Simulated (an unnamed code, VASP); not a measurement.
**One calculation of Al2O5, two programs**

```
CELL_PARAMETERS angstrom
3.75281 0.00000 0.00000
0.00000 11.43480 0.00000
0.00000 0.00000 3.72597
ATOMIC_POSITIONS crystal
Al 0.50000 0.35258 0.82538
Al 0.50000 0.64742 0.82538
Al 0.00000 0.85258 0.17462
Al 0.00000 0.14742 0.17462
O 0.50000 0.32089 0.32263
O 0.50000 0.67911 0.32263
O 0.50000 0.50000 0.78557
O 0.00000 0.30182 0.83183
O 0.00000 0.69818 0.83183
O 0.00000 0.82089 0.67737
O 0.00000 0.17911 0.67737
O 0.00000 0.00000 0.21443
O 0.50000 0.80182 0.16817
O 0.50000 0.19818 0.16817
```

Alike in both runs: functional PBE; k mesh 6 × 2 × 4; occupations gaussian, width 0.1 eV; no spin polarisation.

The unnamed code relaxed the structure, and its values are those at the end. VASP's run is a single point on that final structure, the one shown.

|  | VASP | unnamed code |
| --- | --- | --- |
| version | VASP 6.6.1 | unnamed code |
| potentials or method | VASP PAW PBE potentials, release 64 (Al, O) | scalar-relativistic, plane waves, PAW |
| plane-wave cutoff (eV) | 600 | 420 |
| valence electrons in the cell | 72 | 72 |

|  | VASP | unnamed code | unnamed code less VASP |
| --- | --- | --- | --- |
| gap on the k mesh at the Fermi level (eV) | 2.85 | 2.88 | +0.038 |
| least direct gap on the mesh (eV) | 2.85 | 2.88 | +0.038 |
| pressure (GPa) | 0.0 | 0.1 | +0.10 |
| rms of the force components (eV/Å) | 0.067 | 0.011 | -0.0556 |

The functional is the same, so the differences come from potentials, cutoffs and numerics.

The k mesh is coarse, so the values compare programs but aren't converged.

Time and hardware:

|  | unnamed code | VASP |
| --- | --- | --- |
| wall time | 62 s | not given |
| run on | 1 thread | 1 core |
| processor | Intel Xeon 6975P-C (Granite Rapids) | virtual AMD Turin |
| launch command | `dft run input.yaml --threads 1 --pin off --max-ram 2560MiB --backend cpu --events-out ev --progress --plain --runs-dir out` | `mpirun -np 1 vasp_std > vasp.out` |

Each time is that of a single run on a host shared with other jobs, which can slow it. The unnamed code's time covers its whole relaxation, of 9 steps. The unnamed code was a development build.
